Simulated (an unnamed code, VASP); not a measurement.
# Two plane-wave programs on Cr

```xyz
1
Lattice="-1.4154 1.4154 1.4154 1.4154 -1.4154 1.4154 1.4154 1.4154 -1.4154" Properties=species:S:1:pos:R:3 pbc="T T T"
Cr    0.0000    0.0000    0.0000
```

Alike in both runs: task single point; functional PBE; k mesh 10 × 10 × 10; occupations gaussian, width 0.05 eV; collinear spin.

|  | VASP | unnamed code |
| --- | --- | --- |
| version | VASP 6.6.1 | unnamed code |
| potentials or method | VASP PAW PBE potentials, release 64 (Cr_pv) | scalar-relativistic, plane waves, PAW |
| plane-wave cutoff (eV) | 500 | 420 |
| valence electrons in the cell | 12 | 14 |

VASP gave:

- gap on the k mesh at the Fermi level (eV): none
- pressure (GPa): 4.6
- net moment per atom (μB): 0.00

What did the unnamed code give for the same quantities?

gap on the k mesh at the Fermi level (eV): none; pressure (GPa): 5.4; net moment per atom (μB): 0.00.

A gap of «none» marks a metal or a gap that the smearing closes. VASP's potentials hold 12 valence electrons a cell and the unnamed code's 14, so a difference there can come from the potentials and not from the codes. The unnamed code's warnings: seeded moment not kept.
